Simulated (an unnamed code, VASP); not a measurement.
**Two plane-wave programs on ZrO2**

```
Zr O
1.0
     0.00000    2.55794    2.55794
     2.55794    0.00000    2.55794
     2.55794    2.55794    0.00000
Zr O
1 2
Direct
  0.00000 0.00000 0.00000
  0.25000 0.25000 0.25000
  0.75000 0.75000 0.75000
```

Alike in both runs: task single point; functional PBE; k mesh 8 × 8 × 8; occupations gaussian, width 0.02 eV; no spin polarisation.

|  | VASP | unnamed code |
| --- | --- | --- |
| version | VASP 6.6.1 | unnamed code |
| potentials or method | VASP PAW PBE potentials, release 64 (Zr_sv, O) | scalar-relativistic, plane waves, PAW |
| plane-wave cutoff (eV) | 600 | 420 |
| valence electrons in the cell | 24 | 24 |

The unnamed code gave:

```
gap on the k mesh at the Fermi level (eV) : 3.32
least direct gap on the mesh (eV)         : 3.75
pressure (GPa)                            : 0.0
```

Task: What did VASP give for the same quantities?

Result: gap on the k mesh at the Fermi level (eV): 3.31; least direct gap on the mesh (eV): 3.74; pressure (GPa): 0.1.

Cost of the runs:

- unnamed code: 0.8 s of wall time on 2 threads of an AMD EPYC 7R13 (Zen 3), started by `dft run input.yaml --threads 2 --pin off --max-ram 32768MiB --backend cpu --events-out ev --progress --plain --runs-dir out`.

Each run was timed once on a shared host, so it is rough. A time includes anything else that the run computed. The unnamed code was a development build.
